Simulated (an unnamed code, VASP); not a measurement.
## Two plane-wave programs on Be

```
Be
1.0
     2.25406    0.00000    0.00000
    -1.12703    1.95208    0.00000
     0.00000    0.00000    3.56082
Be
2
Direct
  0.33333 0.66667 0.25000
  0.66667 0.33333 0.75000
```

Alike in both runs: functional PBEsol; k mesh 25 × 25 × 14; occupations fermi-dirac, width 0.05 eV; no spin polarisation.

The unnamed code relaxed the structure, and its values are those at the end. VASP's run is a single point on that final structure, the one shown.

|  | VASP | unnamed code |
| --- | --- | --- |
| version | VASP 6.6.1 | unnamed code |
| potentials or method | VASP PAW PBE potentials, release 64 (Be) | PAW with the unnamed code's default frozen-core files, scalar-relativistic |
| plane-wave cutoff (eV) | 520 | 420 |
| valence electrons in the cell | 4 | 4 |

|  | VASP | unnamed code | unnamed code less VASP |
| --- | --- | --- | --- |
| pressure (GPa) | 0.4 | 0.0 | -0.38 |

VASP's potentials were made for PBE, not for PBEsol.

Time and hardware:

- unnamed code: 14 s of wall time on 1 thread of an Arm Neoverse V2, started by `dft run input.yaml --threads 1 --pin off --max-ram 3072MiB --backend cpu --events-out ev --progress --plain --runs-dir out`.

Each time is that of a single run on a host shared with other jobs, which can slow it. The unnamed code's time covers its whole relaxation, of 6 steps. The unnamed code was a development build. These times show the scale of the cost.
